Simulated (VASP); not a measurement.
Runs of VASP 6.6.1 on ZrO2. The structure is that of space group Fm-3m (No. 225), or close to it. The cells are those of the table. 

| task | potentials or basis | cell | k mesh | cutoff (eV) | GW scheme | GW iterations | cutoff of the response function | frequency points | empty bands | gap on the mesh (eV) | pressure (GPa) |
| --- | --- | --- | --- | --- | --- | --- | --- | --- | --- | --- | --- |
| single point | VASP PAW PBE potentials, release 64 (Zr_sv, O) | a = 3.422 Å, angles 60.0°, 3 atoms | 3 × 3 × 3 | 600 | - | - | - | - | - | (c) | 55.8 |
| single point | VASP PAW PBE potentials, release 64 (Zr_sv, O) | a = 3.562 Å, angles 60.0°, 3 atoms | 3 × 3 × 3 | 600 | - | - | - | - | - | 3.98 | 12.1 |
| single point | VASP PAW PBE potentials, release 64 (Zr_sv, O) | a = 3.422 Å, angles 60.0°, 3 atoms | 2 × 2 × 2 | 600 | - | - | - | - | - | 3.45 | (b) |
| single point | VASP PAW PBE potentials, release 64 (Zr_sv, O) | a = 3.422 Å, angles 60.0°, 3 atoms | 1 × 1 × 1, shifted | 600 | - | - | - | - | - | 5.83 | 61.6 |
| single point | VASP PAW PBE potentials, release 64 (Zr_sv, O) | a = 3.562 Å, angles 60.0°, 3 atoms | 2 × 2 × 2 | 600 | - | - | - | - | - | 3.16 | (a) |

Alike in all rows: level PBE; no spin polarisation; smearing gaussian 0.01 eV.

Problem. Estimate the missing entries.

Solution. (a) 16.7; (b) 63.1; (c) 4.34.

Caveats: all runs use coarse meshes; forces of over 1 eV/Å act on the atoms, so gaps and moduli don't describe the material at rest (some runs).

A k mesh can miss the band edges, and the runs leave out spin-orbit coupling on Zr.

Run times: 5 timed runs behind this (PBE single point; inputs of 3 atoms) took 5.7 to 8.4 s of wall time each (median 6.5 s), on one MPI rank of Intel Xeon 6975P-C. Launch command: `mpirun -np 1 vasp_std > vasp.out`. The hosts were shared with other jobs.
